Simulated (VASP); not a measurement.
# Sn: single point with PBE

The system is Sn.

```
Sn
1.0
     3.14795    0.00000    0.00000
     0.00000    3.14795    0.00000
     0.00000    0.00000    3.14795
Sn
1
Direct
  0.00000 0.00000 0.00000
```

This cell differs from its parent crystal: volume scaled by 1.06.

```json
{
  "Program": "VASP 6.6.1",
  "Task": "single point",
  "Functional": "PBE",
  "Potentials or basis": "VASP PAW PBE potentials, release 64 (Sn_d)",
  "Cutoff": "520 eV",
  "k mesh": "14 × 14 × 14",
  "Occupations": "fermi-dirac, width 0.03 eV",
  "Spin": "no spin polarisation"
}
```

- Pressure: -2.4 GPa
- Band gap on the k mesh: zero (band 7 reaches 11.33 eV, above the bottom of band 8 at 4.35 eV)

Levels at points of the mesh, in eV from the Fermi level:
```tsv
k point	band 3	band 4	band 5	band 6	band 7	band 8	band 9	band 10	band 11	band 12
(0.00, 0.00, 0.00)	-21.13	-21.13	-21.13	-10.15	5.11	5.11	5.11	8.43	8.43	9.47
(0.50, 0.00, 0.00)	-21.21	-21.19	-21.13	-7.44	-4.09	7.39	7.39	11.05	11.37	11.91
(0.50, 0.50, 0.00)	-21.20	-21.20	-21.03	-4.57	-1.86	-1.86	3.06	9.80	13.89	13.89
(0.50, 0.50, 0.50)	-21.30	-21.03	-21.03	-1.32	0.25	0.25	0.25	5.87	5.87	5.87
```

Run time: 11 s on 1 thread of Intel(R) Xeon(R) 6975P-C (Granite Rapids), with other jobs on the host, peak memory 0.16 GiB.

Caveat: spin-orbit coupling is left out, which moves the levels of the heavy elements.
